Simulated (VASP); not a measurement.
The system is P.

```
CELL_PARAMETERS angstrom
1.65383 -5.49841 0.00000
1.65383 5.49841 0.00000
0.00000 0.00000 4.54689
ATOMIC_POSITIONS crystal
P 0.09551 0.90449 0.91181
P 0.59551 0.40449 0.58819
P 0.90449 0.09551 0.08819
P 0.40449 0.59551 0.41181
```

Base run:

* Program: VASP 6.6.1
* Functional: r2SCAN
* Potentials or basis: VASP PAW PBE potentials, release 64 (P)
* Cutoff: 520 eV
* k mesh: 10 × 10 × 7
* Occupations: gaussian, width 0.01 eV
* Spin: no spin polarisation

Its results: band gap on the k mesh 0.29 eV; pressure -0.7 GPa; largest force 0.100 eV/Å.

Question: The run is repeated on the same cell with these changes: occupations from gaussian, width 0.01 eV to fermi-dirac, width 1 eV; further incar settings from ALGO = Normal; EDIFF = 1e-06; NBANDS = 18 to ALGO = Normal; EDIFF = 1e-07; NBANDS = 18. What comes out?

Answer: Band gap on the k mesh 0.30 eV; pressure 1.9 GPa; largest force 0.274 eV/Å.

Caveats: the PAW data sets were made with another functional, which shifts forces and pressure a little; so wide a smearing shifts energies and pressures (at least some runs).

A k mesh can miss the band edges.

Cost: of two timed runs behind this (r2SCAN single point; inputs of 4 atoms), the shorter took 10 min of wall time and the longer 11 min, on one MPI rank of Intel Xeon Platinum 8488C (Sapphire Rapids). Launch command: `mpirun -np 1 vasp_std > vasp.out`. The hosts were shared with other jobs.
